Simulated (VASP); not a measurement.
Here is a VASP 6.6.1 calculation.

The input INCAR:

```
SYSTEM = B17N18
PREC = Accurate ; ENCUT = 520
EDIFF = 1E-6 ; ISMEAR = -1
SIGMA = 0.01 ; LREAL = Auto
LASPH = .True. ; NELM = 120
ALGO = Normal ; ISIF = 2
LWAVE = .False. ; LCHARG = .False.
GGA = PE ; NBANDS = 94
NELECT = 144.0 ; GGA_COMPAT = .False.
```

The input KPOINTS:

```
regular mesh
0
Gamma
  1 1 1
  0 0 0
```

POSCAR

```
B17N18
1.0
    7.4650312800      0.0000000000      0.0000000000
   -3.7325156400      6.4649067300      0.0000000000
    0.0000000000      0.0000000000      6.4954828800
B N
17 18
Direct
    0.1166911294      0.2275615197      0.2518333171
    0.2263181000      0.1074580081      0.6993928063
    0.1158934159      0.5617709817      0.2550554024
    0.2319388861      0.4507169433      0.7419756297
    0.1163493907      0.8978378564      0.2498169928
    0.2236912422      0.7783522965      0.7576257364
    0.4468592303      0.2247792676      0.3587175954
    0.5503237961      0.1054115749      0.6935867715
    0.4513775747      0.5601446628      0.2610249355
    0.4513449657      0.8977487599      0.2520679417
    0.5510296406      0.7699401102      0.7786521947
    0.7805458457      0.2274889742      0.2515883777
    0.8892288245      0.1093053666      0.7270935952
    0.7786253852      0.5603909153      0.2633269969
    0.8890014608      0.4506263001      0.7248980695
    0.7824715080      0.8951290779      0.2335312136
    0.8890364115      0.7716261361      0.7678088130
    0.1153697448      0.2226647746      0.7138534710
    0.2241901361      0.1166182331      0.2709744653
    0.1148629730      0.5585468052      0.7199403164
    0.2267462133      0.4506600206      0.2584218958
    0.1185251626      0.8955445518      0.7758314652
    0.2273683123      0.7848493740      0.2542944121
    0.4225875642      0.1772007003      0.5969991872
    0.5621362126      0.1167272834      0.2718098150
    0.4359854059      0.5576439306      0.7985723457
    0.5615082033      0.4533881342      0.2952578023
    0.4467520742      0.8945450014      0.7693926829
    0.5608258946      0.7840880328      0.2401230253
    0.7769675855      0.2215640627      0.7064711100
    0.8937816377      0.1178590863      0.2259123805
    0.7899518360      0.5598206055      0.7591338613
    0.8935866350      0.4507542215      0.2564072650
    0.7789962132      0.8895194069      0.7548530403
    0.8929163089      0.7838317259      0.2380381919
```

Potentials or basis: VASP PAW PBE potentials, release 64 (B, N).

Command:

```console
$ cat potpaw_PBE.64/B/POTCAR potpaw_PBE.64/N/POTCAR > POTCAR
$ mpirun -np 1 vasp_gam > vasp.out
```

(1) Predict the largest force.

Results:

(1) 0.109 eV/Å.

Caveat: the k points lie up to 0.97 Å⁻¹ apart, too coarse for converged energies, forces and pressures; the cell carries a net charge on a neutralising background, which shifts energy and pressure.

The PBE single point behind this (35 atoms in its input) took 67 s of wall time on one MPI rank of Intel Xeon (Emerald Rapids). The host was shared with other jobs, which can slow a run.
